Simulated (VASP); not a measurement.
## Hf: single point with LDA

Crystal: Hf.

```
Hf
1.0
    -1.61310    1.61310    1.61310
     1.61310   -1.61310    1.61310
     1.61310    1.61310   -1.61310
Hf
1
Direct
  0.00000 0.00000 0.00000
```

This isn't the form of Hf at room conditions, which is hcp.

- Program: VASP 6.6.1
- Task: single point
- Functional: LDA
- Potentials or basis: VASP PAW LDA potentials, release 64 (Hf_pv)
- Cutoff: 500 eV
- k mesh: 18 × 18 × 18
- Occupations: gaussian, width 0.1 eV
- Spin: no spin polarisation

```
Pressure               : 30.4 GPa
Band gap on the k mesh : zero (bands 5 and 6 overlap by 2.62 eV)
```

Levels at points of the mesh, in eV from the Fermi level:
```
           k point  band 3  band 4  band 5  band 6  band 7  band 8
(0.00, 0.00, 0.00)  -28.59   -7.77    1.57    1.57    1.57    5.29
(0.50, 0.00, 0.00)  -28.61   -4.41   -1.24    2.82    5.35    6.65
(0.50, 0.50, 0.50)  -29.97   -4.10   -4.10    9.10    9.10    9.10
```

Wall time 14 s on 1 thread of Intel Xeon 8481C, with other jobs on the host, peak memory 0.14 GiB.

Caveat: the cell stands under pressure; spin-orbit coupling is left out, which moves the levels of the heavy elements.
